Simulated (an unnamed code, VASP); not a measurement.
SnO2 in VASP and in the unnamed code

Contents of INCAR:

```
SYSTEM = SnO2
PREC = Accurate
ENCUT = 520
EDIFF = 1E-7
ISMEAR = 0
SIGMA = 0.05
LREAL = .FALSE.
LASPH = .TRUE.
NELM = 80
ALGO = Normal
ISIF = 2
LWAVE = .FALSE.
LCHARG = .FALSE.
GGA = CA
NBANDS = 64
```

The input KPOINTS:

```
Automatic mesh
0
G
  6 6 6
  0 0 0
```

File POSCAR:

```
SnO2
1.0
    0.0000000000      4.4289551266      4.4289551266
    4.4289551266      0.0000000000      4.4289551266
    4.4289551266      4.4289551266      0.0000000000
Sn O
4 8
Direct
    0.2839539699      0.1250000000      0.4660460301
    0.6250000000      0.1250000000      0.1250000000
    0.1250000000      0.6250000000      0.1250000000
    0.1250000000      0.1250000000      0.1250000000
    0.8907311159      0.8907311159      0.8907311159
    0.8907311159      0.3278066522      0.8907311159
    0.8907311159      0.8907311159      0.3278066522
    0.3278066522      0.8907311159      0.8907311159
    0.9221933478      0.3592688841      0.3592688841
    0.3592688841      0.3592688841      0.9221933478
    0.3592688841      0.9221933478      0.3592688841
    0.3592688841      0.3592688841      0.3592688841
```

Input for the unnamed code:

```yaml
crystal:
  lattice:
    - [0.0, 4.4289551266, 4.4289551266]
    - [4.4289551266, 0.0, 4.4289551266]
    - [4.4289551266, 4.4289551266, 0.0]
  atoms:
    - { symbol: Sn, position: [0.2839539699, 0.125, 0.4660460301] }
    - { symbol: Sn, position: [0.625, 0.125, 0.125] }
    - { symbol: Sn, position: [0.125, 0.625, 0.125] }
    - { symbol: Sn, position: [0.125, 0.125, 0.125] }
    - { symbol: O, position: [0.8907311159, 0.8907311159, 0.8907311159] }
    - { symbol: O, position: [0.8907311159, 0.3278066522, 0.8907311159] }
    - { symbol: O, position: [0.8907311159, 0.8907311159, 0.3278066522] }
    - { symbol: O, position: [0.3278066522, 0.8907311159, 0.8907311159] }
    - { symbol: O, position: [0.9221933478, 0.3592688841, 0.3592688841] }
    - { symbol: O, position: [0.3592688841, 0.3592688841, 0.9221933478] }
    - { symbol: O, position: [0.3592688841, 0.9221933478, 0.3592688841] }
    - { symbol: O, position: [0.3592688841, 0.3592688841, 0.3592688841] }
basis:
  ecutwfc: 420
kpoints:
  mp_grid: { grid: [6, 6, 6] }
hamiltonian:
  xc: lda
  pseudopotentials: { kind: paw, paw: { folder: soft_1 } }
scf:
  occupations: { method: gaussian, width: 0.05 }
output:
  forces: true
  stress: true
  eigenvalues: true
  write_density: true
  write_potential: true
  elf: true
  volumetric_format: npy
```

Alike in both runs: task single point; functional LDA; k mesh 6 × 6 × 6; occupations gaussian, width 0.05 eV; no spin polarisation.

```csv
,VASP,unnamed code
version,VASP 6.6.1,unnamed code
potentials or method,"VASP PAW LDA potentials, release 64 (Sn_d, O)","scalar-relativistic, plane waves, PAW"
plane-wave cutoff (eV),520,420
valence electrons in the cell,104,104
```

|  | VASP | unnamed code | unnamed code less VASP |
| --- | --- | --- | --- |
| gap on the k mesh at the Fermi level (eV) | none | none | - |
| rms of the force components (eV/Å) | 10.787 | 11.006 | +0.2193 |

The unnamed code warns that its potentials were made for another functional, while VASP's fit it. LDA's correlation is that of Perdew and Zunger in VASP and of Perdew and Wang (1992) in the unnamed code. Atom by atom the forces differ by 0.388 eV/Å (rms over components). A gap of «none» marks a metal or a gap that the smearing closes.

Cost of the runs:

|  | VASP | unnamed code |
| --- | --- | --- |
| wall time | not given | 25 s |
| run on | 1 core | 4 threads |
| processor | Intel Xeon 8259CL | AMD EPYC 7R43 (Zen 3) |
| launch command | `mpirun -np 1 vasp_std > vasp.out` | `dft run input.yaml --threads 4 --pin off --max-ram 8192MiB --backend cpu --events-out ev --progress --plain --runs-dir out` |

Each run was timed once on a shared host, so it is rough. A time includes anything else that the run computed. The unnamed code was a development build.
